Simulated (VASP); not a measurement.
Write the native input for VASP 6.6.1 that does the following.

```
Task                   : relaxation of cell and atoms
Functional             : PBEsol
Potentials or basis    : VASP PAW PBE potentials, release 64 (Bi_d)
Cutoff                 : 500 eV
k mesh                 : 14 × 14 × 14
Occupations            : fermi-dirac, width 0.1 eV
Spin                   : no spin polarisation
Target pressure        : 20 GPa
Dipole correction      : no
Further INCAR settings : ALGO = Normal; EDIFF = 1e-07; IBRION = 2; EDIFFG = -0.05; NSW = 80; ISIF = 3
```

The structure of Bi lies in POSCAR:

```
Bi
1.0
   -1.9814305300      1.9814305300      1.9814305300
    1.9814305300     -1.9814305300      1.9814305300
    1.9814305300      1.9814305300     -1.9814305300
Bi
1
Direct
    0.0000000000      0.0000000000      0.0000000000
```

This isn't the form of Bi at room conditions, which is rhombohedral.

These files were run (other wordings do the same):

INCAR

```
SYSTEM = Bi
PREC = Accurate ; ENCUT = 500
EDIFF = 1E-7 ; ISMEAR = -1
SIGMA = 0.1 ; LREAL = .FALSE.
LASPH = .TRUE. ; NELM = 120
ALGO = Normal ; ISIF = 3
LWAVE = .FALSE. ; LCHARG = .FALSE.
GGA = PS ; IBRION = 2
NSW = 80 ; EDIFFG = -0.05
PSTRESS = 200.0 ; GGA_COMPAT = .FALSE.
NELMIN = 4
```

KPOINTS

```
Automatic mesh
0
G
  14 14 14
  0 0 0
```

Potentials or basis: VASP PAW PBE potentials, release 64 (Bi_d).

Run with:

```sh
$ cat potpaw_PBE.64/Bi_d/POTCAR > POTCAR
$ mpirun -np 1 vasp_std > vasp.out
```

It gave:

* Relaxed volume: 24.38 Å³/atom
* Relaxed cell: a = 3.164 Å, b = 3.164 Å, c = 3.164 Å, α = 109.47°, β = 109.47°, γ = 109.47°
* Space group after relaxing (to 0.1 Å): Im-3m (No. 229)
* Energy change on relaxing (the run minimises the enthalpy): +278.5 meV/atom
* Ionic steps: 5
* Pressure after relaxing: 20.0 GPa
* Band gap on the k mesh: zero (an odd number of electrons rules out a gap without spin polarisation)

Caveat: the cell is relaxed towards a set pressure, so the run minimises the enthalpy, not the energy; the volume moved by over 15 % at a fixed basis, so the end points are rough; the PAW data sets were made with another functional, which shifts forces and pressure a little; spin-orbit coupling is left out, which moves the levels of the heavy elements.

It took 3.6 min on 1 thread of Intel Xeon 8481C (shared host), peak memory 0.19 GiB.
